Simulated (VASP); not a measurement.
# K (P6/mmm) in VASP: notebook

Runs on K. Level: r2SCAN. Tasks: single point.

Program: VASP 6.6.1. These are calculated values, not measurements. Logs are shortened: lines on timing, memory, paths and dates and some standing lists are left out, and cuts for length are marked.

**1. The cell of the first run**

It takes space group P6/mmm (No. 191, hexagonal). The conventional cell has a = 4.581 Å, b = 4.581 Å, c = 4.280 Å, α = 90.00°, β = 90.00°, γ = 120.00°. Within 5.6 Å of K (site symmetry 6/mmm) lie 8 K at 4.28 to 4.58 Å.

This isn't the form of K at room conditions, which is bcc.

**2. Single point, r2SCAN**

POSCAR reads:

```
K
1.0
    4.5808185515      0.0000000000      0.0000000000
   -2.2904092758      3.9671052357      0.0000000000
    0.0000000000      0.0000000000      4.2802023341
K
1
Direct
    0.0000000000      0.0000000000      0.0000000000
```

INCAR.step1 reads:

```
PREC     = Accurate       # precision mode
ENCUT    = 520            # plane-wave cutoff, eV
ISMEAR   = 0              # smearing method
SIGMA    = 0.1            # smearing width, eV
LREAL    = False          # projectors in reciprocal space
LASPH    = True           # aspherical terms in the spheres
NELM     = 60             # most SCF steps
NBANDS   = 10             # bands
GGA      = PE             # functional
ALGO     = Normal         # electronic algorithm
EDIFF    = 1E-4           # SCF threshold, eV
LWAVE    = True           # write WAVECAR
LCHARG   = False          # write CHGCAR
```

INCAR.step2 reads:

```
PREC     = Accurate       # precision mode
ENCUT    = 520            # plane-wave cutoff, eV
EDIFF    = 1E-6           # SCF threshold, eV
ISMEAR   = 0              # smearing method
SIGMA    = 0.1            # smearing width, eV
LREAL    = False          # projectors in reciprocal space
LASPH    = True           # aspherical terms in the spheres
NELM     = 60             # most SCF steps
ALGO     = Normal         # electronic algorithm
ISIF     = 2              # what is computed and relaxed
LWAVE    = False          # write WAVECAR
LCHARG   = False          # write CHGCAR
METAGGA  = R2SCAN         # meta-GGA
LMIXTAU  = True         
NBANDS   = 10             # bands
ISTART   = 1
```

KPOINTS reads:

```
regular mesh
0
Gamma
  6 6 4
```

Potentials or basis: VASP PAW PBE potentials, release 64 (K_sv).

On the command line:

```console
$ cat potpaw_PBE.64/K_sv/POTCAR > POTCAR
$ cp INCAR.step1 INCAR
$ mpirun -np 1 vasp_std > vasp.out
$ cp INCAR.step2 INCAR
$ mpirun -np 1 vasp_std > vasp.out
```

OUTCAR:

```text
PREC = Accurate
   ENCUT = 520
   EDIFF = 1E-6
   ISMEAR = 0
   LREAL = False
   LASPH = True
   NELM = 60
   ISIF = 2
   METAGGA = R2SCAN
   ISTART = 1

 ion  position               nearest neighbor table
   1  0.000  0.000  0.000-

  LATTYP: Found a hexagonal cell.
 ALAT       =     4.5808185515
 C/A-ratio  =     0.9343750000

  Lattice vectors:

 A1 = (   4.5808185515,   0.0000000000,   0.0000000000)
 A2 = (  -2.2904092758,   3.9671052357,   0.0000000000)
 A3 = (   0.0000000000,   0.0000000000,   4.2802023341)

Analysis of symmetry for initial positions (statically):
=====================================================================
 Subroutine PRICEL returns:
 Original cell was already a primitive cell.

 Routine SETGRP: Setting up the symmetry group for a
 hexagonal supercell.

 Subroutine GETGRP returns: Found 24 space group operations
 (whereof 24 operations were pure point group operations)
 out of a pool of 24 trial point group operations.

The static configuration has the point symmetry D_6h.

Analysis of symmetry for dynamics (positions and initial velocities):
=====================================================================
 Subroutine PRICEL returns:
 Original cell was already a primitive cell.

 Routine SETGRP: Setting up the symmetry group for a
 hexagonal supercell.

 Subroutine GETGRP returns: Found 24 space group operations
 (whereof 24 operations were pure point group operations)
 out of a pool of 24 trial point group operations.

The dynamic configuration has the point symmetry D_6h.

 Subroutine INISYM returns: Found 24 space group operations
 (whereof 24 operations are pure point group operations),
 and found     1 'primitive' translations

----------------------------------------------------------------------------------------

                                     Primitive cell

  volume of cell :      77.7824

  direct lattice vectors                    reciprocal lattice vectors
     4.580818552  0.000000000  0.000000000     0.218301596  0.126036485  0.000000000
    -2.290409276  3.967105236  0.000000000     0.000000000  0.252072970  0.000000000
     0.000000000  0.000000000  4.280202334     0.000000000  0.000000000  0.233633815

  length of vectors
     4.580818552  4.580818552  4.280202334     0.252072970  0.252072970  0.233633815

  position of ions in fractional coordinates (direct lattice)
     0.000000000  0.000000000  0.000000000

  ion indices of the primitive-cell ions
   primitive index   ion index
                 1           1

----------------------------------------------------------------------------------------

 KPOINTS: regular mesh

Automatic generation of k-mesh.
 Grid dimensions read from file:
 generate k-points for:    6    6    4

 Generating k-lattice:

  Cartesian coordinates                     Fractional coordinates (reciprocal lattice)
     0.036383599  0.021006081  0.000000000     0.166666667  0.000000000  0.000000000
     0.000000000  0.042012162  0.000000000     0.000000000  0.166666667  0.000000000
     0.000000000  0.000000000  0.058408454     0.000000000  0.000000000  0.250000000

  Length of vectors
     0.042012162  0.042012162  0.058408454

  Shift w.r.t. Gamma in fractional coordinates (k-lattice)
     0.000000000  0.000000000  0.000000000

 Subroutine IBZKPT returns following result:
 ===========================================

 Found     21 irreducible k-points:

 Following reciprocal coordinates:
            Coordinates               Weight
  0.000000  0.000000  0.000000      1.000000
  0.166667  0.000000  0.000000      6.000000
  0.333333 -0.000000  0.000000      6.000000
  0.500000 -0.000000  0.000000      3.000000
  0.166667  0.166667  0.000000      6.000000
  0.333333  0.166667  0.000000     12.000000
[... 13 lines left out ...]
  0.333333  0.166667  0.500000     12.000000
  0.333333  0.333333  0.500000      2.000000
   k-points           NKPTS =     21   k-points in BZ     NKDIM =     21   number of bands    NBANDS=     10
   number of dos      NEDOS =    301   number of ions     NIONS =      1
   total plane-waves  NPLWV =  41472
   dimension x,y,z NGX =    36 NGY =   36 NGZ =   32
   dimension x,y,z NGXF=    72 NGYF=   72 NGZF=   64
   ions per type =               1
   NGX,Y,Z   is equivalent  to a cutoff of  13.07, 13.07, 12.43 a.u.
   NGXF,Y,Z  is equivalent  to a cutoff of  26.13, 26.13, 24.86 a.u.
 SYSTEM =  unknown system
   PREC   = accura    normal or accurate (medium, high low for compatibility)
   ISTART =      1    job   : 0-new  1-cont  2-samecut
   ICHARG =      0    charge: 1-file 2-atom 10-const
   ISPIN  =      1    spin polarized calculation?
   LNONCOLLINEAR =      F non collinear calculations
   LSORBIT =      F    spin-orbit coupling
   LASPH  =      T    aspherical Exc in radial PAW
   ENCUT  =  520.0 eV  38.22 Ry    6.18 a.u.   8.52  8.52  7.96*2*pi/ulx,y,z
   NELM   =     60;   NELMIN=  2; NELMDL=  0     # of ELM steps
   EDIFF  = 0.1E-05   stopping-criterion for ELM
   LREAL  =      F    real-space projection
   EDIFFG = 0.1E-04   stopping-criterion for IOM
   NSW    =      0    number of steps for IOM
   IBRION =     -1    ionic relax: 0-MD 1-quasi-New 2-CG
   NFREE  =      0    steps in history (QN), initial steepest desc. (CG)
   ISIF   =      2    stress and relaxation
   ISYM   =      2    0-nonsym 1-usesym 2-fastsym
   POTIM  = 0.5000    time-step for ionic-motion
   TEBEG  =    0.0;   TEEND  =   0.0 temperature during run
   PSTRESS=    0.0 pullay stress
   NELECT =       9.0000    total number of electrons
   NUPDOWN=      -1.0000    fix difference up-down
   EMIN   =  10.00;   EMAX   =-10.00  energy-range for DOS
   EFERMI =   0.00;   METHOD = LEGACY
   ISMEAR =     0;   SIGMA  =   0.10  broadening in eV -4-tet -1-fermi 0-gaus
   EFERMI_NEDOS =   21; number of points for ismear=-14 and -15
   IALGO  =     38    algorithm
   IMIX   =      4    mixing-type and parameters
     AMIX     =   0.40;   BMIX     =  1.00
     AMIX_MAG =   1.60;   BMIX_MAG =  1.00
  volume/ion in A,a.u.               =      77.78       524.90
  Fermi-wavevector in a.u.,A,eV,Ry     =   0.797741  1.507512  8.658623  0.636391
  Thomas-Fermi vector in A             =   1.904517
   LORBIT       =      0    0 simple, 1 ext, 2 COOP (PROOUT), +10 PAW based schemes
   METAGGA = R2SCAN    functional components
   LHFCALC =     F    Hartree Fock is set to
   AEXX    =    0.0000 exact exchange contribution
   IVDW    =     0    specifies the selected vdW correction
   LEPSILON=     F    determine dielectric tensor
   LRPA    =     F    only Hartree local field effects (RPA)
 non-spin polarized calculation
 Gauss-broadening in eV      SIGMA  =   0.10
  energy-cutoff  :      520.00
  volume of cell :       77.78
 maximum number of plane-waves:      2152
 NGX is ok and might be reduce to    36

 number of electron       9.0000000 magnetization

 Free energy of the ion-electron system (eV)
  ---------------------------------------------------
  ext. energy  EPLUGINS =         0.00000000
  ---------------------------------------------------
  free energy    TOTEN  =        -5.95396001 eV

  energy without entropy =       -5.95172095  energy(sigma->0) =       -5.95284048

 E-fermi :   0.0313     XC(G=0):  -5.7613

 val. band max:       -0.0838003220   @ k =   0.0000   0.0000   0.5000
 cond. band min:       0.1090520077   @ k =   0.1667   0.0000   0.5000
 fundamental gap:      0.1928523297
 Fermi energy:         0.0312692385

 k-point     1 :       0.0000    0.0000    0.0000
  band No.  band energies     occupation
      1     -33.9720      2.00000
      2     -16.6412      2.00000
      3     -16.6391      2.00000
      4     -16.6391      2.00000
      5      -2.3886      2.00000
      6       3.1755      0.00000
      7       4.3835      0.00000
      8       4.3837      0.00000
      9       6.6464      0.00000
     10       6.6465      0.00000

 k-point     2 :       0.1667    0.0000    0.0000
  band No.  band energies     occupation
      1     -33.9710      2.00000
      2     -16.6562      2.00000
      3     -16.6431      2.00000
      4     -16.6394      2.00000
      5      -2.0670      2.00000
      6       3.2213      0.00000
      7       3.4680      0.00000
      8       4.6027      0.00000
      9       5.8211      0.00000
     10       6.5734      0.00000

 k-point     3 :       0.3333   -0.0000    0.0000
  band No.  band energies     occupation
      1     -33.9692      2.00000
      2     -16.6901      2.00000
      3     -16.6510      2.00000
      4     -16.6358      2.00000
      5      -1.1489      2.00000
      6       1.8410      0.00000
      7       3.2870      0.00000
      8       5.1774      0.00000
      9       5.2880      0.00000
     10       6.5188      0.00000

 k-point     4 :       0.5000   -0.0000    0.0000
  band No.  band energies     occupation
      1     -33.9682      2.00000
      2     -16.7069      2.00000
      3     -16.6550      2.00000
      4     -16.6340      2.00000
      5       0.2114      0.01084
      6       0.2495      0.00203
      7       3.1807      0.00000
      8       5.1134      0.00000
      9       5.6691      0.00000
     10       6.3703      0.00000
[... 183 lines left out ...]
 k-point    19 :       0.1667    0.1667    0.5000
  band No.  band energies     occupation
      1     -33.9653      2.00000
      2     -16.7204      2.00000
      3     -16.6685      2.00000
      4     -16.6440      2.00000
      5       0.4901      0.00000
      6       0.9053      0.00000
      7       3.6938      0.00000
      8       4.0768      0.00000
      9       4.3716      0.00000
     10       5.7695      0.00000

 k-point    20 :       0.3333    0.1667    0.5000
  band No.  band energies     occupation
      1     -33.9640      2.00000
      2     -16.7160      2.00000
      3     -16.6872      2.00000
      4     -16.6549      2.00000
      5       1.1817      0.00000
      6       1.9839      0.00000
      7       2.8345      0.00000
      8       2.9546      0.00000
      9       4.0303      0.00000
     10       6.3761      0.00000

 k-point    21 :       0.3333    0.3333    0.5000
  band No.  band energies     occupation
      1     -33.9635      2.00000
      2     -16.7145      2.00000
      3     -16.6760      2.00000
      4     -16.6760      2.00000
      5       1.9938      0.00000
      6       1.9939      0.00000
      7       2.6949      0.00000
      8       2.6953      0.00000
      9       3.6602      0.00000
     10       5.4670      0.00000

------------------------ aborting loop because EDIFF is reached ----------------------------------------

  FORCE on cell =-STRESS in cart. coord.  units (eV):
  Direction    XX          YY          ZZ          XY          YZ          ZX
  --------------------------------------------------------------------------------------
  -------------------------------------------------------------------------------------
  Total        0.0671366      0.0671366     -0.1306691     -0.0000000      0.0000000      0.0000000
  in kB        1.3828930      1.3828930     -2.6915489     -0.0000000      0.0000000      0.0000000
  external PRESSURE =       0.0247457 kB  Pullay stress =       0.0000000 kB

 VOLUME and BASIS-vectors are now :
 -----------------------------------------------------------------------------
  energy-cutoff  :      520.00
  volume of cell :       77.78
      direct lattice vectors                 reciprocal lattice vectors
     4.580818552  0.000000000  0.000000000     0.218301596  0.126036485  0.000000000
    -2.290409276  3.967105236  0.000000000     0.000000000  0.252072970  0.000000000
     0.000000000  0.000000000  4.280202334     0.000000000  0.000000000  0.233633815

 POSITION                                       TOTAL-FORCE (eV/Angst)
 -----------------------------------------------------------------------------------
      0.00000      0.00000      0.00000         0.000000      0.000000      0.000000
 -----------------------------------------------------------------------------------
    total drift:                                0.000000      0.000000     -0.000000

  FREE ENERGIE OF THE ION-ELECTRON SYSTEM (eV)
  ---------------------------------------------------
  free  energy   TOTEN  =        -5.9539600102 eV

  energy  without entropy=       -5.9517209510  energy(sigma->0) =       -5.95284048
```

Wall time 27 s (1 thread of Intel Xeon Platinum 8488C (Sapphire Rapids), shared host); peak memory 0.19 GiB.

What came out:

```yaml
Free_energy: -5.9540 eV
Pressure: 0.0 GPa
Band_gap_on_the_k_mesh: zero (an odd number of electrons rules out a gap without spin polarisation)
```

Stress tensor (GPa, compression positive):
```
 0.14  0.00  0.00
 0.00  0.14  0.00
 0.00  0.00 -0.27
```

Levels at points of the mesh, in eV from the Fermi level:
| k point | band 2 | band 3 | band 4 | band 5 | band 6 | band 7 |
| --- | --- | --- | --- | --- | --- | --- |
| (0.00, 0.00, 0.00) | -16.67 | -16.67 | -16.67 | -2.42 | 3.14 | 4.35 |
| (0.50, 0.00, 0.00) | -16.74 | -16.69 | -16.67 | 0.18 | 0.22 | 3.15 |
| (0.00, 0.00, 0.50) | -16.76 | -16.66 | -16.66 | -0.12 | -0.12 | 4.92 |
| (0.50, 0.00, 0.50) | -16.75 | -16.73 | -16.68 | 1.17 | 2.26 | 2.46 |

Caveat: the k points lie up to 0.37 Å⁻¹ apart, too coarse for converged energies and pressures of a metal; the PAW data sets were made with another functional, which shifts forces and pressure a little.

**3. Single point, r2SCAN**

POSCAR is that of step 2.

INCAR.step1 reads:

```
SYSTEM = K
  PREC = Accurate
  ENCUT = 520
  ISMEAR = 0
  SIGMA = 0.1
  LREAL = .FALSE.
  LASPH = .TRUE.
  NELM = 100
  NBANDS = 10
  GGA = PE
  ALGO = Normal
  EDIFF = 1E-4
  LWAVE = .TRUE.
  LCHARG = .FALSE.
```

INCAR.step2 reads:

```
SYSTEM = K
  PREC = Accurate
  ENCUT = 520
  EDIFF = 1E-6
  ISMEAR = 0
  SIGMA = 0.1
  LREAL = .FALSE.
  LASPH = .TRUE.
  NELM = 100
  ALGO = Normal
  ISIF = 2
  LWAVE = .FALSE.
  LCHARG = .FALSE.
  METAGGA = R2SCAN
  LMIXTAU = .TRUE.
  NBANDS = 10
  ISTART = 1
```

KPOINTS reads:

```
Automatic mesh
0
G
  15 15 14
  0 0 0
```

Potentials or basis: VASP PAW PBE potentials, release 64 (K_sv).

On the command line:

```console
$ cat potpaw_PBE.64/K_sv/POTCAR > POTCAR
$ cp INCAR.step1 INCAR
$ mpirun -np 1 vasp_std > vasp.out
$ cp INCAR.step2 INCAR
$ mpirun -np 1 vasp_std > vasp.out
```

Run time: 4.6 min. Hardware: 1 thread of Intel Xeon Platinum 8488C (Sapphire Rapids), shared host; peak memory 0.31 GiB.

Results (log left out):

* Free energy: -5.9537 eV
* Pressure: 0.0 GPa
* Band gap on the k mesh: zero (an odd number of electrons rules out a gap without spin polarisation)

Levels at points of the mesh, in eV from the Fermi level:
| k point | band 1 | band 2 | band 3 | band 4 | band 5 | band 6 | band 7 | band 8 | band 9 |
| --- | --- | --- | --- | --- | --- | --- | --- | --- | --- |
| (0.00, 0.00, 0.00) | -33.82 | -16.48 | -16.48 | -16.48 | -2.23 | 3.33 | 4.54 | 4.54 | 6.80 |
| (0.00, 0.00, 0.50) | -33.81 | -16.57 | -16.48 | -16.48 | 0.07 | 0.07 | 5.11 | 5.11 | 5.39 |

Caveat: the PAW data sets were made with another functional, which shifts forces and pressure a little.

The gap in the log of VASP goes by the Fermi energy; the results here count the filled bands.